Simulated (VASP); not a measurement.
# GaS5 (I4mm) in VASP: single point with PBE

Aim: the single point of GaS5 with PBE.

All numbers are computed with VASP 6.6.1; they aren't measurements. Logs are shortened: lines on timing, memory, paths and dates and some standing lists are left out, and cuts for length are marked.

## 1. The cell of the first run

Symmetry: I4mm, No. 107, tetragonal system. Conventional cell: a = 6.181 Å, b = 6.181 Å, c = 7.623 Å, α = 90.00°, β = 90.00°, γ = 90.00°. Ga (site symmetry 4mm) has 5 S at 2.14 to 2.42 Å within 2.8 Å. Within 3.0 Å of S (site symmetry m) lie 3 S at 2.30 to 2.92 Å and 1 Ga at 2.42 Å. Within 2.8 Å of S (site symmetry 4mm) lie 1 Ga at 2.14 Å.

The cell was generated, and may not be a known phase.

## 2. Single point, PBE

Input file INCAR:

```
SYSTEM = GaS5
ALGO = Normal
EDIFF = 1E-6
ENCUT = 500
GGA = PE
GGA_COMPAT = .FALSE.
ISIF = 2
ISMEAR = 0
LASPH = .TRUE.
LCHARG = .FALSE.
LREAL = .FALSE.
LWAVE = .FALSE.
NBANDS = 30
NELM = 120
PREC = Accurate
SIGMA = 0.2
```

Input file KPOINTS:

```
k-points
0
G
  4 4 4
  0 0 0
```

Input file POSCAR:

```
GaS5
1.0
   -3.0906515127      3.0906515127      3.8116866524
    3.0906515127     -3.0906515127      3.8116866524
    3.0906515127      3.0906515127     -3.8116866524
Ga S
1 5
Direct
    0.4616903699      0.4616903699      0.0000000000
    0.2260874502      0.4896111573      0.2635237071
    0.2260874502     -0.0374362569      0.7364762929
    0.4896111573      0.2260874502      0.2635237071
   -0.0374362569      0.2260874502      0.7364762929
    0.7419198793      0.7419198793      0.0000000000
```

Potentials or basis: VASP PAW PBE potentials, release 64 (Ga_d, S).

The run is started by

```sh
$ cat potpaw_PBE.64/Ga_d/POTCAR potpaw_PBE.64/S/POTCAR > POTCAR
$ mpirun -np 1 vasp_std > vasp.out
```

OUTCAR:

```text
SYSTEM = GaS5
   EDIFF = 1E-6
   ENCUT = 500
   GGA = PE
   ISIF = 2
   ISMEAR = 0
   LASPH = .TRUE.
   LREAL = .FALSE.
   NELM = 120
   PREC = Accurate

 ion  position               nearest neighbor table
   1  0.462  0.462  0.000-   6 2.14   3 2.42   4 2.42   5 2.42   2 2.42
   2  0.226  0.490  0.264-   4 2.30   5 2.30   1 2.42
   3  0.226  0.963  0.736-   4 2.30   5 2.30   1 2.42
   4  0.490  0.226  0.264-   2 2.30   3 2.30   1 2.42
   5  0.963  0.226  0.736-   2 2.30   3 2.30   1 2.42
   6  0.742  0.742  0.000-   1 2.14

  LATTYP: Found a body centered tetragonal cell.
 ALAT       =     6.1813030254
 C/A-ratio  =     1.2332955161

  Lattice vectors:

 A1 = (  -3.0906515127,   3.0906515127,   3.8116866524)
 A2 = (   3.0906515127,  -3.0906515127,   3.8116866524)
 A3 = (   3.0906515127,   3.0906515127,  -3.8116866524)

Analysis of symmetry for initial positions (statically):
=====================================================================
 Subroutine PRICEL returns:
 Original cell was already a primitive cell.

 Routine SETGRP: Setting up the symmetry group for a
 body centered tetragonal supercell.

 Subroutine GETGRP returns: Found  8 space group operations
 (whereof  8 operations were pure point group operations)
 out of a pool of 16 trial point group operations.

The static configuration has the point symmetry C_4v.

Analysis of symmetry for dynamics (positions and initial velocities):
=====================================================================
 Subroutine PRICEL returns:
 Original cell was already a primitive cell.

 Routine SETGRP: Setting up the symmetry group for a
 body centered tetragonal supercell.

 Subroutine GETGRP returns: Found  8 space group operations
 (whereof  8 operations were pure point group operations)
 out of a pool of 16 trial point group operations.

The dynamic configuration has the point symmetry C_4v.

 Subroutine INISYM returns: Found  8 space group operations
 (whereof  8 operations are pure point group operations),
 and found     1 'primitive' translations

----------------------------------------------------------------------------------------

                                     Primitive cell

  volume of cell :     145.6389

  direct lattice vectors                    reciprocal lattice vectors
    -3.090651513  3.090651513  3.811686652     0.000000000  0.161778188  0.131175526
     3.090651513 -3.090651513  3.811686652     0.161778188  0.000000000  0.131175526
     3.090651513  3.090651513 -3.811686652     0.161778188  0.161778188  0.000000000

  length of vectors
     5.799414512  5.799414512  5.799414512     0.208276740  0.208276740  0.228788907

  position of ions in fractional coordinates (direct lattice)
     0.461690370  0.461690370  0.000000000
     0.226087450  0.489611157  0.263523707
     0.226087450  0.962563743  0.736476293
     0.489611157  0.226087450  0.263523707
     0.962563743  0.226087450  0.736476293
     0.741919879  0.741919879  0.000000000

  ion indices of the primitive-cell ions
   primitive index   ion index
                 1           1
                 2           2
                 3           3
                 4           4
                 5           5
                 6           6

----------------------------------------------------------------------------------------

 KPOINTS: k-points

Automatic generation of k-mesh.
 Grid dimensions read from file:
 generate k-points for:    4    4    4

 Generating k-lattice:

  Cartesian coordinates                     Fractional coordinates (reciprocal lattice)
     0.000000000  0.040444547  0.032793881     0.250000000  0.000000000 -0.000000000
     0.040444547  0.000000000  0.032793881     0.000000000  0.250000000 -0.000000000
     0.040444547  0.040444547  0.000000000     0.000000000  0.000000000  0.250000000

  Length of vectors
     0.052069185  0.052069185  0.057197227

  Shift w.r.t. Gamma in fractional coordinates (k-lattice)
     0.000000000  0.000000000  0.000000000

 Subroutine IBZKPT returns following result:
 ===========================================

 Found     13 irreducible k-points:

 Following reciprocal coordinates:
            Coordinates               Weight
  0.000000  0.000000  0.000000      1.000000
  0.250000  0.000000  0.000000      8.000000
  0.500000  0.000000  0.000000      4.000000
  0.250000  0.250000  0.000000      8.000000
  0.500000  0.250000  0.000000     16.000000
 -0.250000  0.250000  0.000000      4.000000
  0.500000  0.500000  0.000000      2.000000
  0.250000  0.250000  0.250000      2.000000
 -0.250000  0.250000  0.250000      4.000000
  0.500000  0.500000  0.250000      4.000000
 -0.250000  0.500000  0.250000      8.000000
 -0.250000 -0.250000  0.250000      2.000000
  0.500000  0.500000  0.500000      1.000000
   k-points           NKPTS =     13   k-points in BZ     NKDIM =     13   number of bands    NBANDS=     30
   number of dos      NEDOS =    301   number of ions     NIONS =      6
   total plane-waves  NPLWV =  74088
   dimension x,y,z NGX =    42 NGY =   42 NGZ =   42
   dimension x,y,z NGXF=    84 NGYF=   84 NGZF=   84
   ions per type =               1   5
   NGX,Y,Z   is equivalent  to a cutoff of  12.04, 12.04, 12.04 a.u.
   NGXF,Y,Z  is equivalent  to a cutoff of  24.08, 24.08, 24.08 a.u.
 SYSTEM =  GaS5
   PREC   = accura    normal or accurate (medium, high low for compatibility)
   ISTART =      0    job   : 0-new  1-cont  2-samecut
   ICHARG =      2    charge: 1-file 2-atom 10-const
   ISPIN  =      1    spin polarized calculation?
   LNONCOLLINEAR =      F non collinear calculations
   LSORBIT =      F    spin-orbit coupling
   LASPH  =      T    aspherical Exc in radial PAW
   ENCUT  =  500.0 eV  36.75 Ry    6.06 a.u.  10.57 10.57 10.57*2*pi/ulx,y,z
   NELM   =    120;   NELMIN=  2; NELMDL= -5     # of ELM steps
   EDIFF  = 0.1E-05   stopping-criterion for ELM
   LREAL  =      F    real-space projection
   EDIFFG = 0.1E-04   stopping-criterion for IOM
   NSW    =      0    number of steps for IOM
   IBRION =     -1    ionic relax: 0-MD 1-quasi-New 2-CG
   NFREE  =      0    steps in history (QN), initial steepest desc. (CG)
   ISIF   =      2    stress and relaxation
   ISYM   =      2    0-nonsym 1-usesym 2-fastsym
   POTIM  = 0.5000    time-step for ionic-motion
   TEBEG  =    0.0;   TEEND  =   0.0 temperature during run
   PSTRESS=    0.0 pullay stress
   NELECT =      43.0000    total number of electrons
   NUPDOWN=      -1.0000    fix difference up-down
   EMIN   =  10.00;   EMAX   =-10.00  energy-range for DOS
   EFERMI =   0.00;   METHOD = LEGACY
   ISMEAR =     0;   SIGMA  =   0.20  broadening in eV -4-tet -1-fermi 0-gaus
   EFERMI_NEDOS =   21; number of points for ismear=-14 and -15
   IALGO  =     38    algorithm
   IMIX   =      4    mixing-type and parameters
     AMIX     =   0.40;   BMIX     =  1.00
     AMIX_MAG =   1.60;   BMIX_MAG =  1.00
  volume/ion in A,a.u.               =      24.27       163.80
  Fermi-wavevector in a.u.,A,eV,Ry     =   1.090114  2.060017 16.168462  1.188348
  Thomas-Fermi vector in A             =   2.226332
   LORBIT       =      0    0 simple, 1 ext, 2 COOP (PROOUT), +10 PAW based schemes
   GGA     = PE    functional components
   LHFCALC =     F    Hartree Fock is set to
   AEXX    =    0.0000 exact exchange contribution
   IVDW    =     0    specifies the selected vdW correction
   LEPSILON=     F    determine dielectric tensor
   LRPA    =     F    only Hartree local field effects (RPA)
 non-spin polarized calculation
 Gauss-broadening in eV      SIGMA  =   0.20
  energy-cutoff  :      500.00
  volume of cell :      145.64
 maximum number of plane-waves:      3717
   NGX = 21   NGY = 21   NGZ = 21

 number of electron      42.9999999 magnetization

 Free energy of the ion-electron system (eV)
  ---------------------------------------------------
  ext. energy  EPLUGINS =         0.00000000
  ---------------------------------------------------
  free energy    TOTEN  =       -21.30966715 eV

  energy without entropy =      -21.24989251  energy(sigma->0) =      -21.27977983

 E-fermi :   3.3901     XC(G=0):  -8.7142

 val. band max:        3.3507685807   @ k =   0.5000   0.2500   0.0000
 cond. band min:       3.5340572511   @ k =  -0.2500   0.5000   0.2500
 fundamental gap:      0.1832886705
 Fermi energy:         3.3901470222

 k-point     1 :       0.0000    0.0000    0.0000
  band No.  band energies     occupation
      1     -13.5029      2.00000
      2     -12.4234      2.00000
      3     -12.4234      2.00000
      4     -12.3055      2.00000
      5     -12.2942      2.00000
      6     -12.2684      2.00000
[... 22 lines left out ...]
     29       8.0817      0.00000
     30       9.5241      0.00000

 k-point     2 :       0.2500    0.0000    0.0000
  band No.  band energies     occupation
      1     -13.4297      2.00000
      2     -12.4288      2.00000
      3     -12.4208      2.00000
      4     -12.3121      2.00000
      5     -12.2942      2.00000
      6     -12.2681      2.00000
[... 22 lines left out ...]
     29       8.5765      0.00000
     30       9.7879      0.00000

 k-point     3 :       0.5000    0.0000    0.0000
  band No.  band energies     occupation
      1     -13.3485      2.00000
      2     -12.4350      2.00000
      3     -12.4182      2.00000
      4     -12.3202      2.00000
      5     -12.2938      2.00000
      6     -12.2678      2.00000
[... 22 lines left out ...]
     29       9.5672      0.00000
     30       9.8113      0.00000

 k-point     4 :       0.2500    0.2500    0.0000
  band No.  band energies     occupation
      1     -13.3524      2.00000
      2     -12.4272      2.00000
      3     -12.4263      2.00000
      4     -12.3184      2.00000
      5     -12.2949      2.00000
      6     -12.2673      2.00000
[... 253 lines left out ...]
     29       8.5531      0.00000
     30       9.5430      0.00000

 k-point    12 :      -0.2500   -0.2500    0.2500
  band No.  band energies     occupation
      1     -13.4305      2.00000
      2     -12.4185      2.00000
      3     -12.4185      2.00000
      4     -12.3426      2.00000
      5     -12.2960      2.00000
      6     -12.2677      2.00000
[... 22 lines left out ...]
     29       8.1240      0.00000
     30       9.1486      0.00000

 k-point    13 :       0.5000    0.5000    0.5000
  band No.  band energies     occupation
      1     -13.3636      2.00000
      2     -12.4132      2.00000
      3     -12.4132      2.00000
      4     -12.3695      2.00000
      5     -12.2978      2.00000
      6     -12.2671      2.00000
[... 22 lines left out ...]
     29       7.7332      0.00000
     30       8.9534      0.00000

------------------------ aborting loop because EDIFF is reached ----------------------------------------

  FORCE on cell =-STRESS in cart. coord.  units (eV):
  Direction    XX          YY          ZZ          XY          YZ          ZX
  --------------------------------------------------------------------------------------
  -------------------------------------------------------------------------------------
  Total       -0.0330594     -0.0330594      0.0309646      0.0000000      0.0000000      0.0000000
  in kB       -0.3636879     -0.3636879      0.3406419      0.0000000      0.0000000      0.0000000
  external PRESSURE =      -0.1289113 kB  Pullay stress =       0.0000000 kB

 VOLUME and BASIS-vectors are now :
 -----------------------------------------------------------------------------
  energy-cutoff  :      500.00
  volume of cell :      145.64
      direct lattice vectors                 reciprocal lattice vectors
    -3.090651513  3.090651513  3.811686652     0.000000000  0.161778188  0.131175526
     3.090651513 -3.090651513  3.811686652     0.161778188  0.000000000  0.131175526
     3.090651513  3.090651513 -3.811686652     0.161778188  0.161778188  0.000000000

 POSITION                                       TOTAL-FORCE (eV/Angst)
 -----------------------------------------------------------------------------------
      0.00000      0.00000      3.51964        -0.000000     -0.000000      0.124711
      1.62892      0.00000      1.72355        -0.095130      0.000000     -0.009115
      4.55238     -0.00000      1.72355         0.095130     -0.000000     -0.009115
      0.00000      1.62892      1.72355        -0.000000     -0.095130     -0.009115
     -0.00000      4.55238      1.72355        -0.000000      0.095130     -0.009115
      0.00000      0.00000      5.65593        -0.000000      0.000000     -0.088251
 -----------------------------------------------------------------------------------
    total drift:                               -0.000006     -0.000006      0.000492

  FREE ENERGIE OF THE ION-ELECTRON SYSTEM (eV)
  ---------------------------------------------------
  free  energy   TOTEN  =       -21.3096671457 eV

  energy  without entropy=      -21.2498925073  energy(sigma->0) =      -21.27977983
```

Run time: 46 s. Hardware: 1 thread of Intel Xeon 8481C, shared host; peak memory 0.27 GiB.

What came out:

```
Free energy            : -21.3097 eV
Pressure               : 0.0 GPa
Largest force          : 0.125 eV/Å
Band gap on the k mesh : zero (an odd number of electrons rules out a gap without spin polarisation)
```

Forces on the atoms (eV/Å):
```
Ga   0.000  0.000  0.125
S   -0.095  0.000 -0.009
S    0.095  0.000 -0.009
S    0.000 -0.095 -0.009
S    0.000  0.095 -0.009
S    0.000  0.000 -0.088
```

Levels at points of the mesh, in eV from the Fermi level:
```
           k point  band 17  band 18  band 19  band 20  band 21  band 22  band 23  band 24  band 25  band 26
(0.00, 0.00, 0.00)    -3.50    -3.50    -2.09    -2.09    -1.88     0.45     0.78     1.20     1.20     2.33
(0.50, 0.00, 0.00)    -3.36    -2.87    -1.64    -1.61    -1.01    -0.73     0.56     1.75     1.76     2.11
(0.50, 0.50, 0.00)    -3.47    -2.96    -2.30    -2.29    -0.51     0.49     0.71     0.73     1.33     3.45
(0.50, 0.50, 0.50)    -2.78    -2.78    -2.07    -2.07    -0.85     0.45     0.98     0.98     1.18     2.23
```

Caveat: an odd number of electrons without spin polarisation forces a metal; a magnetic or distorted state may lie lower.

The gap in the log of VASP goes by the Fermi energy; the results here count the filled bands.